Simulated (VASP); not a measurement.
# CuSb2 in VASP: a series of runs

CuSb2 is run at these levels: PBE; tasks: single point.

All numbers are computed with VASP 6.6.1; they aren't measurements. Logs are shortened: lines on timing, memory, paths and dates and some standing lists are left out, and cuts for length are marked.

### 1 The cell of the first run

The structure is trigonal, space group P-3m1 (No. 164). Conventional cell: a = 4.081 Å, b = 4.081 Å, c = 5.035 Å, α = 90.00°, β = 90.00°, γ = 120.00°. Cu (site symmetry -3m) has 6 Sb at 2.67 Å within 3.5 Å. Sb (site symmetry 3m) has 3 Cu at 2.67 Å and 6 Sb at 3.43 to 3.46 Å within 3.5 Å.

### 2 Single point, PBE (volume scaled by 1.040)

File INCAR:

```
PREC     = Accurate       # precision mode
ENCUT    = 520            # plane-wave cutoff, eV
EDIFF    = 1E-7           # SCF threshold, eV
ISMEAR   = 0              # smearing method
SIGMA    = 0.05           # smearing width, eV
LREAL    = F              # projectors in reciprocal space
LASPH    = T              # aspherical terms in the spheres
NELM     = 80             # most SCF steps
ALGO     = Normal         # electronic algorithm
ISIF     = 2              # what is computed and relaxed
LWAVE    = F              # write WAVECAR
LCHARG   = T              # write CHGCAR
GGA      = PE             # functional
LELF     = T              # ELF
LVHAR    = T            
NBANDS   = 18             # bands
```

File KPOINTS:

```
Automatic mesh
0
Gamma
  10 10 8
```

File POSCAR:

```
CuSb2
1.0
    4.0814765763      0.0000000000      0.0000000000
   -2.0407382882      3.5346624000      0.0000000000
    0.0000000000      0.0000000000      5.0346108204
Cu Sb
1 2
Direct
    0.0000000000      0.0000000000      0.0000000000
    0.3333333333      0.6666666667      0.2478099591
    0.6666666667      0.3333333333      0.7521900409
```

Potentials or basis: VASP PAW PBE potentials, release 64 (Cu, Sb).

Command:

```bash
$ cat potpaw_PBE.64/Cu/POTCAR potpaw_PBE.64/Sb/POTCAR > POTCAR
$ mpirun -np 1 vasp_std > vasp.out
```

OUTCAR:

```text
PREC = Accurate
   ENCUT = 520
   EDIFF = 1E-7
   ISMEAR = 0
   LREAL = F
   LASPH = T
   NELM = 80
   ISIF = 2
   GGA = PE

 ion  position               nearest neighbor table
   1  0.000  0.000  0.000-   2 2.67   3 2.67   3 2.67   2 2.67   3 2.67   2 2.67
   2  0.333  0.667  0.248-   1 2.67   1 2.67   1 2.67   3 3.43   3 3.43   3 3.43   3 3.46   3 3.46
                             3 3.46
   3  0.667  0.333  0.752-   1 2.67   1 2.67   1 2.67   2 3.43   2 3.43   2 3.43   2 3.46   2 3.46
                             2 3.46

  LATTYP: Found a hexagonal cell.
 ALAT       =     4.0814765763
 C/A-ratio  =     1.2335268196

  Lattice vectors:

 A1 = (   4.0814765763,   0.0000000000,   0.0000000000)
 A2 = (  -2.0407382882,   3.5346624000,   0.0000000000)
 A3 = (   0.0000000000,   0.0000000000,   5.0346108204)

Analysis of symmetry for initial positions (statically):
=====================================================================
 Subroutine PRICEL returns:
 Original cell was already a primitive cell.

 Routine SETGRP: Setting up the symmetry group for a
 hexagonal supercell.

 Subroutine GETGRP returns: Found 12 space group operations
 (whereof 12 operations were pure point group operations)
 out of a pool of 24 trial point group operations.

The static configuration has the point symmetry D_3d.

Analysis of symmetry for dynamics (positions and initial velocities):
=====================================================================
 Subroutine PRICEL returns:
 Original cell was already a primitive cell.

 Routine SETGRP: Setting up the symmetry group for a
 hexagonal supercell.

 Subroutine GETGRP returns: Found 12 space group operations
 (whereof 12 operations were pure point group operations)
 out of a pool of 24 trial point group operations.

The dynamic configuration has the point symmetry D_3d.

 Subroutine INISYM returns: Found 12 space group operations
 (whereof 12 operations are pure point group operations),
 and found     1 'primitive' translations

----------------------------------------------------------------------------------------

                                     Primitive cell

  volume of cell :      72.6325

  direct lattice vectors                    reciprocal lattice vectors
     4.081476576  0.000000000  0.000000000     0.245009369  0.141456225  0.000000000
    -2.040738288  3.534662400  0.000000000     0.000000000  0.282912450  0.000000000
[... 80 lines left out ...]
   ICHARG =      2    charge: 1-file 2-atom 10-const
   ISPIN  =      1    spin polarized calculation?
   LNONCOLLINEAR =      F non collinear calculations
   LSORBIT =      F    spin-orbit coupling
   LASPH  =      T    aspherical Exc in radial PAW
   ENCUT  =  520.0 eV  38.22 Ry    6.18 a.u.   7.59  7.59  9.36*2*pi/ulx,y,z
   NELM   =     80;   NELMIN=  2; NELMDL= -5     # of ELM steps
   EDIFF  = 0.1E-06   stopping-criterion for ELM
   LREAL  =      F    real-space projection
   EDIFFG = 0.1E-05   stopping-criterion for IOM
   NSW    =      0    number of steps for IOM
   IBRION =     -1    ionic relax: 0-MD 1-quasi-New 2-CG
   NFREE  =      0    steps in history (QN), initial steepest desc. (CG)
   ISIF   =      2    stress and relaxation
   ISYM   =      2    0-nonsym 1-usesym 2-fastsym
   POTIM  = 0.5000    time-step for ionic-motion
   TEBEG  =    0.0;   TEEND  =   0.0 temperature during run
   PSTRESS=    0.0 pullay stress
   NELECT =      21.0000    total number of electrons
   NUPDOWN=      -1.0000    fix difference up-down
   EMIN   =  10.00;   EMAX   =-10.00  energy-range for DOS
   EFERMI =   0.00;   METHOD = LEGACY
   ISMEAR =     0;   SIGMA  =   0.05  broadening in eV -4-tet -1-fermi 0-gaus
   EFERMI_NEDOS =   21; number of points for ismear=-14 and -15
   IALGO  =     38    algorithm
   IMIX   =      4    mixing-type and parameters
     AMIX     =   0.40;   BMIX     =  1.00
     AMIX_MAG =   1.60;   BMIX_MAG =  1.00
  volume/ion in A,a.u.               =      24.21       163.38
  Fermi-wavevector in a.u.,A,eV,Ry     =   1.082524  2.045674 15.944100  1.171858
  Thomas-Fermi vector in A             =   2.218568
   LORBIT       =      0    0 simple, 1 ext, 2 COOP (PROOUT), +10 PAW based schemes
   GGA     = PE    functional components
   LHFCALC =     F    Hartree Fock is set to
   AEXX    =    0.0000 exact exchange contribution
   IVDW    =     0    specifies the selected vdW correction
   LEPSILON=     F    determine dielectric tensor
   LRPA    =     F    only Hartree local field effects (RPA)
 non-spin polarized calculation
 Gauss-broadening in eV      SIGMA  =   0.05
  energy-cutoff  :      520.00
  volume of cell :       72.63
 maximum number of plane-waves:      2010
   NGX = 15   NGY = 15   NGZ = 19

 number of electron      20.9999997 magnetization

 Free energy of the ion-electron system (eV)
  ---------------------------------------------------
  ext. energy  EPLUGINS =         0.00000000
  ---------------------------------------------------
  free energy    TOTEN  =       -11.72037478 eV

  energy without entropy =      -11.71784411  energy(sigma->0) =      -11.71910944

 E-fermi :   6.9990     XC(G=0): -10.0955

 val. band max:        6.9924780499   @ k =   0.1000   0.0000   0.2500
 cond. band min:       7.0040372735   @ k =  -0.1000   0.4000   0.3750
 fundamental gap:      0.0115592236
 Fermi energy:         6.9989836039

 k-point     1 :       0.0000    0.0000    0.0000
  band No.  band energies     occupation
      1      -4.9185      2.00000
      2      -0.4777      2.00000
      3       2.1112      2.00000
      4       2.8906      2.00000
      5       2.8906      2.00000
      6       3.6173      2.00000
[... 481 lines left out ...]
      5       3.2845      2.00000
      6       3.6405      2.00000
[... 10 lines left out ...]
     17      14.6408      0.00000
     18      18.2068      0.00000

 [... further k-points ...]
[... 5 lines left out ...]
  --------------------------------------------------------------------------------------
  -------------------------------------------------------------------------------------
  Total       -0.6003879     -0.6003879     -0.6545090      0.0000000      0.0000000     -0.0000000
  in kB      -13.2437618    -13.2437618    -14.4376024      0.0000000      0.0000000     -0.0000000
  external PRESSURE =     -13.6417087 kB  Pullay stress =       0.0000000 kB

 VOLUME and BASIS-vectors are now :
 -----------------------------------------------------------------------------
  energy-cutoff  :      520.00
  volume of cell :       72.63
      direct lattice vectors                 reciprocal lattice vectors
     4.081476576  0.000000000  0.000000000     0.245009369  0.141456225  0.000000000
    -2.040738288  3.534662400  0.000000000     0.000000000  0.282912450  0.000000000
     0.000000000  0.000000000  5.034610820     0.000000000  0.000000000  0.198625085

 POSITION                                       TOTAL-FORCE (eV/Angst)
 -----------------------------------------------------------------------------------
      0.00000      0.00000      0.00000         0.000000      0.000000      0.000000
     -0.00000      2.35644      1.24763        -0.000000      0.000000      0.023744
      2.04074      1.17822      3.78698         0.000000     -0.000000     -0.023744
 -----------------------------------------------------------------------------------
    total drift:                               -0.000000     -0.000000      0.000000

  FREE ENERGIE OF THE ION-ELECTRON SYSTEM (eV)
  ---------------------------------------------------
  free  energy   TOTEN  =       -11.7203747758 eV

  energy  without entropy=      -11.7178441115  energy(sigma->0) =      -11.71910944
```

stdout:

```text
POSCAR found type information on POSCAR CuSb
 POSCAR found :  2 types and       3 ions
 scaLAPACK will be used
 LDA part: xc-table for (Slater+PW92), standard interpolation
 POSCAR, INCAR and KPOINTS ok, starting setup
 FFT: planning ... GRIDC
 FFT: planning ... GRID_SOFT
 FFT: planning ... GRID
 WAVECAR not read
 entering main loop
```

It took 88 s on 1 thread of Oxide Virtual Turin-like, shared host; peak memory 0.23 GiB.

Results:

| Quantity | Value |
| --- | --- |
| Free energy | -11.7204 eV |
| Pressure | -1.4 GPa |
| Largest force | 0.024 eV/Å |

Forces in eV/Å, atoms in the order of the input:
```
Cu   0.000  0.000  0.000
Sb   0.000  0.000  0.024
Sb   0.000  0.000 -0.024
```

Levels at points of the mesh, in eV from the Fermi level:
```csv
k point,band 9,band 10,band 11,band 12,band 13,band 14
"(0.00, 0.00, 0.00)",0.87,0.87,1.08,1.08,3.37,4.25
"(0.50, 0.00, 0.00)",-2.28,-2.23,-1.61,0.29,2.84,3.06
"(0.00, 0.00, 0.50)",0.34,0.64,0.64,1.80,1.80,4.79
"(0.50, 0.00, 0.50)",-3.06,-1.30,0.66,1.06,1.15,5.54
```

Caveat: the cell differs from its parent crystal (volume scaled by 1.040); spin-orbit coupling is left out, which moves the levels of the heavy elements.

### 3 Single point, PBE

This run uses another cell than the first one, of 23.25 Å³/atom, 0.961 times its volume.

File INCAR:

```
SYSTEM = CuSb2
PREC = Accurate
ENCUT = 520
EDIFF = 1E-6
ISMEAR = 0
SIGMA = 0.05
LREAL = .False.
LASPH = .True.
NELM = 100
ALGO = Normal
ISIF = 2
LWAVE = .False.
LCHARG = .True.
GGA = PE
LELF = .True.
LVHAR = .True.
NBANDS = 18
```

File KPOINTS:

```
Automatic mesh
0
Gamma
  12 12 6
  0 0 0
```

File POSCAR:

```
CuSb2
1.0
    4.0204141842      0.0000000000      0.0000000000
   -2.0102070921      3.4817808172      0.0000000000
    0.0000000000      0.0000000000      4.9837768654
Cu Sb
1 2
Direct
    0.0000000000      0.0000000000      0.0000000000
    0.3333333333      0.6666666667      0.2597808518
    0.6666666667      0.3333333333      0.7402191482
```

Potentials or basis: VASP PAW PBE potentials, release 64 (Cu, Sb).

Command:

```bash
$ cat potpaw_PBE.64/Cu/POTCAR potpaw_PBE.64/Sb/POTCAR > POTCAR
$ mpirun -np 1 vasp_std > vasp.out
```

It took 76 s on 1 thread of Oxide Virtual Turin-like, shared host; peak memory 0.24 GiB.

The run converged. Its results:

```yaml
Free_energy: -11.7335 eV
Pressure: -0.1 GPa
Largest_force: 0.025 eV/Å
```

Forces on the atoms (eV/Å):
```
Cu   0.000  0.000  0.000
Sb   0.000  0.000  0.025
Sb   0.000  0.000 -0.025
```

Stress tensor (GPa, compression positive):
```
-0.05  0.00  0.00
 0.00 -0.05  0.00
 0.00  0.00 -0.20
```

Levels at points of the mesh, in eV from the Fermi level:
```csv
k point,band 7,band 8,band 9,band 10,band 11,band 12,band 13,band 14,band 15,band 16
"(0.00, 0.00, 0.00)",-3.43,-2.77,0.88,0.88,1.23,1.23,3.45,4.49,4.86,6.82
"(0.50, 0.00, 0.00)",-3.33,-2.41,-2.33,-2.29,-1.78,0.07,3.00,3.20,6.12,6.35
"(0.00, 0.00, 0.50)",-3.45,0.20,0.54,0.62,0.62,2.05,2.05,4.90,4.94,4.94
"(0.50, 0.00, 0.50)",-3.39,-3.33,-3.14,-1.05,0.41,1.01,1.31,5.64,6.11,7.79
```

Caveat: spin-orbit coupling is left out, which moves the levels of the heavy elements.

### 4 Single point, PBE (volume scaled by 1.070)

File INCAR:

```
PREC     = Accurate       # precision mode
ENCUT    = 520            # plane-wave cutoff, eV
EDIFF    = 1E-6           # SCF threshold, eV
ISMEAR   = 0              # smearing method
SIGMA    = 0.05           # smearing width, eV
LREAL    = F              # projectors in reciprocal space
LASPH    = T              # aspherical terms in the spheres
NELM     = 100            # most SCF steps
ALGO     = Normal         # electronic algorithm
ISIF     = 2              # what is computed and relaxed
LWAVE    = F              # write WAVECAR
LCHARG   = F              # write CHGCAR
GGA      = PE             # functional
NBANDS   = 18             # bands
```

File KPOINTS:

```
Automatic mesh
0
Gamma
  10 10 8
```

File POSCAR:

```
CuSb2
1.0
    4.1111165998      0.0000000000      0.0000000000
   -2.0555582999      3.5603314133      0.0000000000
    0.0000000000      0.0000000000      5.1054187755
Cu Sb
1 2
Direct
    0.0000000000      0.0000000000      0.0000000000
    0.3333333333      0.6666666667      0.2400493667
    0.6666666667      0.3333333333      0.7599506333
```

Command:

```bash
$ cat potpaw_PBE.64/Cu/POTCAR potpaw_PBE.64/Sb/POTCAR > POTCAR
$ mpirun -np 1 vasp_std > vasp.out
```

It took 75 s on 1 thread of Oxide Virtual Turin-like, shared host; peak memory 0.24 GiB.

It converged, with:

```
Free energy   : -11.6960 eV
Pressure      : -2.2 GPa
Largest force : 0.022 eV/Å
```

Forces on the atoms (eV/Å):
```
Cu   0.000  0.000  0.000
Sb   0.000  0.000  0.022
Sb   0.000  0.000 -0.022
```

Stress tensor (GPa, compression positive):
```
-2.14  0.00  0.00
 0.00 -2.14  0.00
 0.00  0.00 -2.23
```

Levels at points of the mesh, in eV from the Fermi level:
| k point | band 8 | band 9 | band 10 | band 11 | band 12 | band 13 | band 14 | band 15 |
| --- | --- | --- | --- | --- | --- | --- | --- | --- |
| (0.00, 0.00, 0.00) | -2.61 | 0.87 | 0.87 | 1.00 | 1.00 | 3.22 | 4.21 | 4.43 |
| (0.50, 0.00, 0.00) | -2.49 | -2.26 | -2.25 | -1.53 | 0.39 | 2.73 | 2.93 | 6.25 |
| (0.00, 0.00, 0.50) | 0.18 | 0.20 | 0.64 | 0.64 | 1.65 | 1.65 | 4.72 | 4.91 |
| (0.50, 0.00, 0.50) | -3.28 | -3.03 | -1.45 | 0.81 | 1.04 | 1.04 | 5.36 | 5.93 |

Caveat: the cell differs from its parent crystal (volume scaled by 1.070); spin-orbit coupling is left out, which moves the levels of the heavy elements.

(Part 1 of 2 ends here.)
